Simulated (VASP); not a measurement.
# Ba2C3: single point with PBE

Crystal: Ba2C3.

```
CELL_PARAMETERS angstrom
1.80523 1.04225 8.17951
-1.80523 1.04225 8.17951
0.00000 -2.08449 8.17951
ATOMIC_POSITIONS crystal
Ba 0.41182 0.41182 0.41182
Ba 0.58818 0.58818 0.58818
C 0.00000 0.00000 0.00000
C 0.15871 0.15871 0.15871
C 0.84129 0.84129 0.84129
```

* Program: VASP 6.6.1
* Task: single point
* Functional: PBE
* Potentials or basis: VASP PAW PBE potentials, release 64 (Ba_sv, C)
* Cutoff: 520 eV
* k mesh: 6 × 6 × 6
* Occupations: gaussian, width 0.1 eV
* Spin: collinear spin
* Starting moments: [0.0, 0.0, -1.13, 1.21, 1.21] μB
* Dipole correction: no
* Further INCAR settings: ALGO = Normal; EDIFF = 1e-06; NBANDS = 28

| Property | Result |
| --- | --- |
| Pressure | 1.8 GPa |
| Largest force | 0.089 eV/Å |
| Band gap on the k mesh | zero (filled and empty bands overlap) |
| Net moment | -1.98 μB per cell |
| Site moments | Ba -0.08; C -0.79, -0.03 (each value once) μB |
| Valence electrons inside the program's atomic spheres | Ba 8.12; C 2.20, 2.10 (each value once) |

Forces in eV/Å, atoms in the order of the input:
```
Ba   0.000  0.000 -0.056
Ba   0.000  0.000  0.056
C    0.000  0.000  0.000
C    0.000  0.000  0.089
C    0.000  0.000 -0.089
```

Stress tensor (GPa, compression positive):
```
1.86 0.00 0.00
0.00 1.86 0.00
0.00 0.00 1.73
```

Levels at points of the mesh, in eV from the Fermi level:
Spin up:
| k point | band 11 | band 12 | band 13 | band 14 | band 15 | band 16 | band 17 | band 18 | band 19 | band 20 |
| --- | --- | --- | --- | --- | --- | --- | --- | --- | --- | --- |
| (0.00, 0.00, 0.00) | -4.29 | -2.19 | -2.19 | -2.18 | 0.38 | 0.68 | 1.40 | 1.40 | 2.05 | 2.05 |
| (0.50, 0.00, 0.00) | -6.62 | -3.28 | -2.39 | -1.28 | -0.86 | -0.47 | 1.06 | 1.13 | 2.70 | 3.61 |
| (0.50, 0.50, 0.00) | -6.80 | -3.32 | -2.08 | -1.81 | -0.41 | 0.12 | 0.74 | 1.33 | 1.72 | 4.01 |
| (0.50, 0.50, 0.50) | -4.04 | -2.19 | -2.19 | -1.76 | -0.78 | 1.51 | 1.51 | 1.98 | 1.98 | 2.09 |
Spin down:
| k point | band 15 | band 16 | band 17 | band 18 | band 19 | band 20 |
| --- | --- | --- | --- | --- | --- | --- |
| (0.00, 0.00, 0.00) | -0.44 | -0.35 | -0.35 | 0.59 | 2.04 | 2.04 |
| (0.50, 0.00, 0.00) | -1.39 | -1.24 | -0.66 | 0.61 | 2.51 | 3.17 |
| (0.50, 0.50, 0.00) | -1.65 | -0.50 | -0.17 | 0.07 | 1.60 | 3.85 |
| (0.50, 0.50, 0.50) | -1.51 | -0.30 | -0.30 | 1.66 | 1.97 | 1.97 |

Wall time 7.9 min on 1 thread of AMD EPYC 9R45 96-Core Processor (Zen 5), with other jobs on the host, peak memory 0.74 GiB.

Caveat: spin-orbit coupling is left out, which moves the levels of the heavy elements.
